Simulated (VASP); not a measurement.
# InAs (sol2) (R3m) in VASP: a series of runs, part 2 of 2

VASP 6.6.1.

**4. Single point, PBEsol (strained cell)**

File INCAR:

```
PREC = Accurate
ENCUT = 500
EDIFF = 1E-6
ISMEAR = 0
SIGMA = 0.1
LREAL = False
LASPH = True
NELM = 120
ALGO = Normal
ISIF = 2
LWAVE = False
LCHARG = True
GGA = PS
LELF = True
LVHAR = True
NBANDS = 16
GGA_COMPAT = False
```

File KPOINTS:

```
Automatic mesh
0
Gamma
  12 12 12
```

File POSCAR:

```
InAs
1.0
   -0.0327519036      3.0413728900      3.0413728900
    3.0413728900     -0.0327519036      3.0413728900
    3.0413728900      3.0413728900     -0.0327519036
In As
1 1
Direct
   -0.0008813323     -0.0008813323     -0.0008813323
    0.2508813323      0.2508813323      0.2508813323
```

Potentials or basis: VASP PAW PBE potentials, release 64 (In_d, As).

Started as:

```console
cat potpaw_PBE.64/In_d/POTCAR potpaw_PBE.64/As/POTCAR > POTCAR
mpirun -np 1 vasp_std > vasp.out
```

OUTCAR:

```text
PREC = Accurate
   ENCUT = 500
   EDIFF = 1E-6
   ISMEAR = 0
   LREAL = False
   LASPH = True
   NELM = 120
   ISIF = 2
   GGA = PS

 ion  position               nearest neighbor table
   1  0.999  0.999  0.999-   2 2.64   2 2.65   2 2.65   2 2.65
   2  0.251  0.251  0.251-   1 2.64   1 2.65   1 2.65   1 2.65

  LATTYP: Found a trigonal (rhomboedric) cell.
 ALAT       =     4.3012754852
 COS(alpha) =     0.4892028451

  Lattice vectors:

 A1 = (  -0.0327519036,   3.0413728900,   3.0413728900)
 A2 = (   3.0413728900,  -0.0327519036,   3.0413728900)
 A3 = (   3.0413728900,   3.0413728900,  -0.0327519036)

Analysis of symmetry for initial positions (statically):
=====================================================================
 Subroutine PRICEL returns:
 Original cell was already a primitive cell.

 Routine SETGRP: Setting up the symmetry group for a
 trigonal (rhombohedral) supercell.

 Subroutine GETGRP returns: Found  6 space group operations
 (whereof  6 operations were pure point group operations)
 out of a pool of 12 trial point group operations.

The static configuration has the point symmetry C_3v.

Analysis of symmetry for dynamics (positions and initial velocities):
=====================================================================
 Subroutine PRICEL returns:
 Original cell was already a primitive cell.

 Routine SETGRP: Setting up the symmetry group for a
 trigonal (rhombohedral) supercell.

 Subroutine GETGRP returns: Found  6 space group operations
 (whereof  6 operations were pure point group operations)
 out of a pool of 12 trial point group operations.

The dynamic configuration has the point symmetry C_3v.

 Subroutine INISYM returns: Found  6 space group operations
 (whereof  6 operations are pure point group operations),
[... 105 lines left out ...]
   TEBEG  =    0.0;   TEEND  =   0.0 temperature during run
   PSTRESS=    0.0 pullay stress
   NELECT =      18.0000    total number of electrons
   NUPDOWN=      -1.0000    fix difference up-down
   EMIN   =  10.00;   EMAX   =-10.00  energy-range for DOS
   EFERMI =   0.00;   METHOD = LEGACY
   ISMEAR =     0;   SIGMA  =   0.10  broadening in eV -4-tet -1-fermi 0-gaus
   EFERMI_NEDOS =   21; number of points for ismear=-14 and -15
   IALGO  =     38    algorithm
   IMIX   =      4    mixing-type and parameters
     AMIX     =   0.40;   BMIX     =  1.00
     AMIX_MAG =   1.60;   BMIX_MAG =  1.00
  volume/ion in A,a.u.               =      28.59       192.91
  Fermi-wavevector in a.u.,A,eV,Ry     =   1.113695  2.104579 16.875538  1.240317
  Thomas-Fermi vector in A             =   2.250283
   LORBIT       =      0    0 simple, 1 ext, 2 COOP (PROOUT), +10 PAW based schemes
   GGA     = PS    functional components
   LHFCALC =     F    Hartree Fock is set to
   AEXX    =    0.0000 exact exchange contribution
   IVDW    =     0    specifies the selected vdW correction
   LEPSILON=     F    determine dielectric tensor
   LRPA    =     F    only Hartree local field effects (RPA)
 non-spin polarized calculation
 Gauss-broadening in eV      SIGMA  =   0.10
  energy-cutoff  :      500.00
  volume of cell :       57.17
 maximum number of plane-waves:      1464
   NGX = 15   NGY = 15   NGZ = 15

 number of electron      17.9999999 magnetization

 Free energy of the ion-electron system (eV)
  ---------------------------------------------------
  ext. energy  EPLUGINS =         0.00000000
  ---------------------------------------------------
  free energy    TOTEN  =        -8.48724122 eV

  energy without entropy =       -8.48710649  energy(sigma->0) =       -8.48717386

 E-fermi :   4.1195     XC(G=0):  -9.1385

 val. band max:        4.1057469745   @ k =   0.0000   0.0000   0.0000
 cond. band min:       4.7110054089   @ k =   0.0833   0.0000  -0.0000
 fundamental gap:      0.6052584344
 Fermi energy:         4.1195457645

 k-point     1 :       0.0000    0.0000    0.0000
  band No.  band energies     occupation
      1     -10.2281      2.00000
      2     -10.2272      2.00000
      3     -10.2272      2.00000
      4     -10.1132      2.00000
      5     -10.1132      2.00000
      6      -7.6384      2.00000
[... 433 lines left out ...]
      3     -10.1888      2.00000
      4     -10.1134      2.00000
      5     -10.1070      2.00000
      6      -6.1305      2.00000
[... 8 lines left out ...]
     15      13.6119      0.00000
     16      13.9486      0.00000

 [... further k-points ...]
[... 5 lines left out ...]
  --------------------------------------------------------------------------------------
  -------------------------------------------------------------------------------------
  Total       -0.2392676     -0.2392676     -0.2392676      0.1340649      0.1340649      0.1340649
  in kB       -6.7049645     -6.7049645     -6.7049645      3.7568836      3.7568836      3.7568836
  external PRESSURE =      -6.7049645 kB  Pullay stress =       0.0000000 kB

 VOLUME and BASIS-vectors are now :
 -----------------------------------------------------------------------------
  energy-cutoff  :      500.00
  volume of cell :       57.17
      direct lattice vectors                 reciprocal lattice vectors
    -0.032751904  3.041372890  3.041372890    -0.161767417  0.163528420  0.163528420
     3.041372890 -0.032751904  3.041372890     0.163528420 -0.161767417  0.163528420
     3.041372890  3.041372890 -0.032751904     0.163528420  0.163528420 -0.161767417

 POSITION                                       TOTAL-FORCE (eV/Angst)
 -----------------------------------------------------------------------------------
      6.04466      6.04466      6.04466        -0.001630     -0.001630     -0.001630
      1.51783      1.51783      1.51783         0.001630      0.001630      0.001630
 -----------------------------------------------------------------------------------
    total drift:                               -0.000416     -0.000416     -0.000416

  FREE ENERGIE OF THE ION-ELECTRON SYSTEM (eV)
  ---------------------------------------------------
  free  energy   TOTEN  =        -8.4872412187 eV

  energy  without entropy=       -8.4871064924  energy(sigma->0) =       -8.48717386
```

It took 52 s on 1 thread of AMD EPYC 9R45 (Zen 5), shared host; peak memory 0.27 GiB.

Results:

```
Free energy : -8.4872 eV
Pressure    : -0.7 GPa
```

Forces in eV/Å, atoms in the order of the input:
```
In  -0.002 -0.002 -0.002
As   0.002  0.002  0.002
```

Levels at points of the mesh, in eV from the Fermi level:
```tsv
k point	band 7	band 8	band 9	band 10	band 11	band 12
(0.00, 0.00, 0.00)	-0.54	-0.11	-0.11	-0.01	3.71	3.71
(0.50, 0.00, 0.00)	-5.74	-1.04	-0.98	0.76	4.53	4.56
(0.50, 0.50, 0.00)	-5.82	-2.37	-2.26	1.40	1.91	8.68
(0.50, 0.50, 0.50)	-5.69	-1.09	-1.09	0.60	4.45	4.45
```

Caveat: the cell differs from its parent crystal (strained cell); the PAW data sets were made with another functional, which shifts forces and pressure a little; spin-orbit coupling is left out, which moves the levels of the heavy elements.
